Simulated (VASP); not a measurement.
# InGaSe (P6_3mc) in VASP: single point with PBE

Aim: the single point of InGaSe with PBE.

Program: VASP 6.6.1. These are calculated values, not measurements. Logs are shortened: lines on timing, memory, paths and dates and some standing lists are left out, and cuts for length are marked.

### Step 1. The cell of the first run

Symmetry: P6_3mc, No. 186, hexagonal system. The conventional cell has a = 3.987 Å, b = 3.987 Å, c = 10.693 Å, α = 90.00°, β = 90.00°, γ = 120.00°. In (site symmetry 3m) has 6 Ga at 3.00 to 4.13 Å and 6 Se at 3.01 to 4.12 Å and 6 In at 3.99 Å within 4.2 Å. Within 3.6 Å of Ga (site symmetry 3m) lie 3 Se at 2.74 Å and 3 In at 3.00 Å. Within 3.6 Å of Se (site symmetry 3m) lie 3 Ga at 2.74 Å and 3 In at 3.01 Å.

The cell was generated, and may not be a known phase.

### Step 2. Single point, PBE

File INCAR:

```
ALGO     = Normal         # electronic algorithm
EDIFF    = 1E-6           # SCF threshold, eV
ENCUT    = 500            # plane-wave cutoff, eV
GGA      = PE             # functional
GGA_COMPAT= F            
ISIF     = 2              # what is computed and relaxed
ISMEAR   = 0              # smearing method
LASPH    = T              # aspherical terms in the spheres
LCHARG   = F              # write CHGCAR
LREAL    = F              # projectors in reciprocal space
LWAVE    = F              # write WAVECAR
NBANDS   = 41             # bands
NELM     = 120            # most SCF steps
PREC     = Accurate       # precision mode
SIGMA    = 0.15           # smearing width, eV
```

File KPOINTS:

```
k-points
0
Gamma
  3 3 2
```

File POSCAR:

```
InGaSe
1.0
    3.9866354936      0.0000000024      0.0000000000
   -1.9933177489      3.4525276118      0.0000000000
    0.0000000000      0.0000000000     10.6927348526
In Ga Se
2 2 2
Direct
    0.0000000000      0.0000000000      0.7579031250
    0.0000000000      0.0000000000      0.2579031250
    0.6666666667      0.3333333333      0.5782540105
    0.3333333333      0.6666666667      0.0782540105
    0.6666666667      0.3333333333      0.9388429045
    0.3333333333      0.6666666667      0.4388429045
```

Potentials or basis: VASP PAW PBE potentials, release 64 (In_d, Ga_d, Se).

Command:

```
> cat potpaw_PBE.64/In_d/POTCAR potpaw_PBE.64/Ga_d/POTCAR potpaw_PBE.64/Se/POTCAR > POTCAR
> mpirun -np 1 vasp_std > vasp.out
```

OUTCAR:

```text
EDIFF = 1E-6
   ENCUT = 500
   GGA = PE
   ISIF = 2
   ISMEAR = 0
   LASPH = T
   LREAL = F
   NELM = 120
   PREC = Accurate

 ion  position               nearest neighbor table
   1  0.000  0.000  0.758-   3 3.00   3 3.00   3 3.00   5 3.01   5 3.01   5 3.01
   2  0.000  0.000  0.258-   4 3.00   4 3.00   4 3.00   6 3.01   6 3.01   6 3.01
   3  0.667  0.333  0.578-   6 2.74   6 2.74   6 2.74   1 3.00   1 3.00   1 3.00
   4  0.333  0.667  0.078-   5 2.74   5 2.74   5 2.74   2 3.00   2 3.00   2 3.00
   5  0.667  0.333  0.939-   4 2.74   4 2.74   4 2.74   1 3.01   1 3.01   1 3.01
   6  0.333  0.667  0.439-   3 2.74   3 2.74   3 2.74   2 3.01   2 3.01   2 3.01

  LATTYP: Found a hexagonal cell.
 ALAT       =     3.9866354936
 C/A-ratio  =     2.6821450995

  Lattice vectors:

 A1 = (   3.9866354936,   0.0000000024,   0.0000000000)
 A2 = (  -1.9933177489,   3.4525276118,   0.0000000000)
 A3 = (   0.0000000000,   0.0000000000,  10.6927348526)

Analysis of symmetry for initial positions (statically):
=====================================================================
 Subroutine PRICEL returns:
 Original cell was already a primitive cell.

 Routine SETGRP: Setting up the symmetry group for a
 hexagonal supercell.

 Subroutine GETGRP returns: Found 12 space group operations
 (whereof  6 operations were pure point group operations)
 out of a pool of 24 trial point group operations.

The static configuration has the point symmetry C_3v.
 The point group associated with its full space group is C_6v.

Analysis of symmetry for dynamics (positions and initial velocities):
=====================================================================
 Subroutine PRICEL returns:
 Original cell was already a primitive cell.

 Routine SETGRP: Setting up the symmetry group for a
 hexagonal supercell.

 Subroutine GETGRP returns: Found 12 space group operations
 (whereof  6 operations were pure point group operations)
 out of a pool of 24 trial point group operations.

The dynamic configuration has the point symmetry C_3v.
 The point group associated with its full space group is C_6v.

 Subroutine INISYM returns: Found 12 space group operations
 (whereof  6 operations are pure point group operations),
 and found     1 'primitive' translations

----------------------------------------------------------------------------------------

                                     Primitive cell

  volume of cell :     147.1745

  direct lattice vectors                    reciprocal lattice vectors
     3.986635494  0.000000002  0.000000000     0.250838082  0.144821434  0.000000000
    -1.993317749  3.452527612  0.000000000    -0.000000000  0.289642868  0.000000000
     0.000000000  0.000000000 10.692734853     0.000000000  0.000000000  0.093521444

  length of vectors
     3.986635494  3.986635494 10.692734853     0.289642868  0.289642868  0.093521444

  position of ions in fractional coordinates (direct lattice)
     0.000000000  0.000000000  0.757903125
     0.000000000  0.000000000  0.257903125
     0.666666667  0.333333333  0.578254010
     0.333333333  0.666666667  0.078254010
     0.666666667  0.333333333  0.938842904
     0.333333333  0.666666667  0.438842904

  ion indices of the primitive-cell ions
   primitive index   ion index
                 1           1
                 2           2
                 3           3
                 4           4
                 5           5
                 6           6

----------------------------------------------------------------------------------------

 KPOINTS: k-points

Automatic generation of k-mesh.
 Grid dimensions read from file:
 generate k-points for:    3    3    2

 Generating k-lattice:

  Cartesian coordinates                     Fractional coordinates (reciprocal lattice)
     0.083612694  0.048273811  0.000000000     0.333333333  0.000000000  0.000000000
    -0.000000000  0.096547623  0.000000000    -0.000000000  0.333333333  0.000000000
     0.000000000  0.000000000  0.046760722     0.000000000  0.000000000  0.500000000

  Length of vectors
     0.096547623  0.096547623  0.046760722

  Shift w.r.t. Gamma in fractional coordinates (k-lattice)
     0.000000000  0.000000000  0.000000000

 Subroutine IBZKPT returns following result:
 ===========================================

 Found      6 irreducible k-points:

 Following reciprocal coordinates:
            Coordinates               Weight
  0.000000  0.000000  0.000000      1.000000
  0.333333  0.000000  0.000000      6.000000
  0.333333  0.333333  0.000000      2.000000
  0.000000  0.000000  0.500000      1.000000
  0.333333  0.000000  0.500000      6.000000
  0.333333  0.333333  0.500000      2.000000
   k-points           NKPTS =      6   k-points in BZ     NKDIM =      6   number of bands    NBANDS=     41
   number of dos      NEDOS =    301   number of ions     NIONS =      6
   total plane-waves  NPLWV =  72000
   dimension x,y,z NGX =    30 NGY =   30 NGZ =   80
   dimension x,y,z NGXF=    60 NGYF=   60 NGZF=  160
   ions per type =               2   2   2
   NGX,Y,Z   is equivalent  to a cutoff of  12.51, 12.51, 12.44 a.u.
   NGXF,Y,Z  is equivalent  to a cutoff of  25.02, 25.02, 24.88 a.u.
 SYSTEM =  unknown system
   PREC   = accura    normal or accurate (medium, high low for compatibility)
   ISTART =      0    job   : 0-new  1-cont  2-samecut
   ICHARG =      2    charge: 1-file 2-atom 10-const
   ISPIN  =      1    spin polarized calculation?
   LNONCOLLINEAR =      F non collinear calculations
   LSORBIT =      F    spin-orbit coupling
   LASPH  =      T    aspherical Exc in radial PAW
   ENCUT  =  500.0 eV  36.75 Ry    6.06 a.u.   7.27  7.27 19.50*2*pi/ulx,y,z
   NELM   =    120;   NELMIN=  2; NELMDL= -5     # of ELM steps
   EDIFF  = 0.1E-05   stopping-criterion for ELM
   LREAL  =      F    real-space projection
   EDIFFG = 0.1E-04   stopping-criterion for IOM
   NSW    =      0    number of steps for IOM
   IBRION =     -1    ionic relax: 0-MD 1-quasi-New 2-CG
   NFREE  =      0    steps in history (QN), initial steepest desc. (CG)
   ISIF   =      2    stress and relaxation
   ISYM   =      2    0-nonsym 1-usesym 2-fastsym
   POTIM  = 0.5000    time-step for ionic-motion
   TEBEG  =    0.0;   TEEND  =   0.0 temperature during run
   PSTRESS=    0.0 pullay stress
   NELECT =      64.0000    total number of electrons
   NUPDOWN=      -1.0000    fix difference up-down
   EMIN   =  10.00;   EMAX   =-10.00  energy-range for DOS
   EFERMI =   0.00;   METHOD = LEGACY
   ISMEAR =     0;   SIGMA  =   0.15  broadening in eV -4-tet -1-fermi 0-gaus
   EFERMI_NEDOS =   21; number of points for ismear=-14 and -15
   IALGO  =     38    algorithm
   IMIX   =      4    mixing-type and parameters
     AMIX     =   0.40;   BMIX     =  1.00
     AMIX_MAG =   1.60;   BMIX_MAG =  1.00
  volume/ion in A,a.u.               =      24.53       165.53
  Fermi-wavevector in a.u.,A,eV,Ry     =   1.240292  2.343812 20.930177  1.538325
  Thomas-Fermi vector in A             =   2.374739
   LORBIT       =      0    0 simple, 1 ext, 2 COOP (PROOUT), +10 PAW based schemes
   GGA     = PE    functional components
   LHFCALC =     F    Hartree Fock is set to
   AEXX    =    0.0000 exact exchange contribution
   IVDW    =     0    specifies the selected vdW correction
   LEPSILON=     F    determine dielectric tensor
   LRPA    =     F    only Hartree local field effects (RPA)
 non-spin polarized calculation
 Gauss-broadening in eV      SIGMA  =   0.15
  energy-cutoff  :      500.00
  volume of cell :      147.17
 maximum number of plane-waves:      3789
 NGX is ok and might be reduce to    30
   NGX = 15   NGY = 15   NGZ = 39

 number of electron      63.9999982 magnetization

 Free energy of the ion-electron system (eV)
  ---------------------------------------------------
  ext. energy  EPLUGINS =         0.00000000
  ---------------------------------------------------
  free energy    TOTEN  =       -19.86778901 eV

  energy without entropy =      -19.85276602  energy(sigma->0) =      -19.86027751

 E-fermi :   5.0846     XC(G=0):  -9.8518

 val. band max:        5.0131267403   @ k =   0.3333   0.3333   0.0000
 cond. band min:       5.4492050609   @ k =   0.0000   0.0000   0.5000
 fundamental gap:      0.4360783205
 Fermi energy:         5.0846440474

 k-point     1 :       0.0000    0.0000    0.0000
  band No.  band energies     occupation
      1      -9.7379      2.00000
      2      -9.7379      2.00000
      3      -9.7358      2.00000
      4      -9.7358      2.00000
      5      -9.6895      2.00000
      6      -9.6893      2.00000
[... 33 lines left out ...]
     40       9.8905      0.00000
     41      10.6040      0.00000

 k-point     2 :       0.3333    0.0000    0.0000
  band No.  band energies     occupation
      1      -9.7964      2.00000
      2      -9.7708      2.00000
      3      -9.7326      2.00000
      4      -9.7246      2.00000
      5      -9.6903      2.00000
      6      -9.6890      2.00000
[... 33 lines left out ...]
     40      10.3737      0.00000
     41      10.3811      0.00000

 k-point     3 :       0.3333    0.3333    0.0000
  band No.  band energies     occupation
      1      -9.8139      2.00000
      2      -9.8139      2.00000
      3      -9.7004      2.00000
      4      -9.6967      2.00000
      5      -9.6692      2.00000
      6      -9.6692      2.00000
[... 33 lines left out ...]
     40      10.3579      0.00000
     41      11.9347      0.00000

 k-point     4 :       0.0000    0.0000    0.5000
  band No.  band energies     occupation
      1      -9.7367      2.00000
      2      -9.7367      2.00000
      3      -9.7367      2.00000
      4      -9.7367      2.00000
      5      -9.6894      2.00000
      6      -9.6894      2.00000
[... 33 lines left out ...]
     40      10.9620      0.00000
     41      10.9621      0.00000

 k-point     5 :       0.3333    0.0000    0.5000
  band No.  band energies     occupation
      1      -9.7841      2.00000
      2      -9.7841      2.00000
      3      -9.7287      2.00000
      4      -9.7287      2.00000
      5      -9.6896      2.00000
      6      -9.6896      2.00000
[... 33 lines left out ...]
     40      10.1421      0.00000
     41      11.4875      0.00000

 k-point     6 :       0.3333    0.3333    0.5000
  band No.  band energies     occupation
      1      -9.8136      2.00000
      2      -9.8136      2.00000
      3      -9.6986      2.00000
      4      -9.6986      2.00000
      5      -9.6697      2.00000
      6      -9.6697      2.00000
[... 33 lines left out ...]
     40      10.6982      0.00000
     41      12.1545      0.00000

------------------------ aborting loop because EDIFF is reached ----------------------------------------

  FORCE on cell =-STRESS in cart. coord.  units (eV):
  Direction    XX          YY          ZZ          XY          YZ          ZX
  --------------------------------------------------------------------------------------
  -------------------------------------------------------------------------------------
  Total        0.0119105      0.0119105      0.1371165     -0.0000000     -0.0000000      0.0000000
  in kB        0.1296605      0.1296605      1.4926841     -0.0000000     -0.0000000      0.0000000
  external PRESSURE =       0.5840017 kB  Pullay stress =       0.0000000 kB

 VOLUME and BASIS-vectors are now :
 -----------------------------------------------------------------------------
  energy-cutoff  :      500.00
  volume of cell :      147.17
      direct lattice vectors                 reciprocal lattice vectors
     3.986635494  0.000000002  0.000000000     0.250838082  0.144821434  0.000000000
    -1.993317749  3.452527612  0.000000000    -0.000000000  0.289642868  0.000000000
     0.000000000  0.000000000 10.692734853     0.000000000  0.000000000  0.093521444

 POSITION                                       TOTAL-FORCE (eV/Angst)
 -----------------------------------------------------------------------------------
      0.00000      0.00000      8.10406        -0.000000     -0.000000      0.000469
      0.00000      0.00000      2.75769         0.000000      0.000000      0.000469
      1.99332      1.15084      6.18312        -0.000000     -0.000000      0.000127
     -0.00000      2.30169      0.83675         0.000000      0.000000      0.000127
      1.99332      1.15084     10.03880         0.000000      0.000000     -0.000597
     -0.00000      2.30169      4.69243         0.000000     -0.000000     -0.000597
 -----------------------------------------------------------------------------------
    total drift:                                0.000000      0.000000      0.000528

  FREE ENERGIE OF THE ION-ELECTRON SYSTEM (eV)
  ---------------------------------------------------
  free  energy   TOTEN  =       -19.8677890078 eV

  energy  without entropy=      -19.8527660183  energy(sigma->0) =      -19.86027751
```

It took 43 s on 1 thread of Intel Xeon 8481C, shared host; peak memory 0.26 GiB.

What came out:

| Quantity | Value |
| --- | --- |
| Free energy | -19.8678 eV |
| Pressure | 0.1 GPa |
| Band gap on the k mesh | zero (bands 32 and 33 overlap by 1.37 eV) |

Stress tensor (GPa, compression positive):
```
0.01 0.00 0.00
0.00 0.01 0.00
0.00 0.00 0.15
```

Caveat: the k points lie up to 0.61 Å⁻¹ apart, too coarse for converged energies and pressures of a metal; spin-orbit coupling is left out, which moves the levels of the heavy elements.

The gap in the log of VASP goes by the Fermi energy; the results here count the filled bands.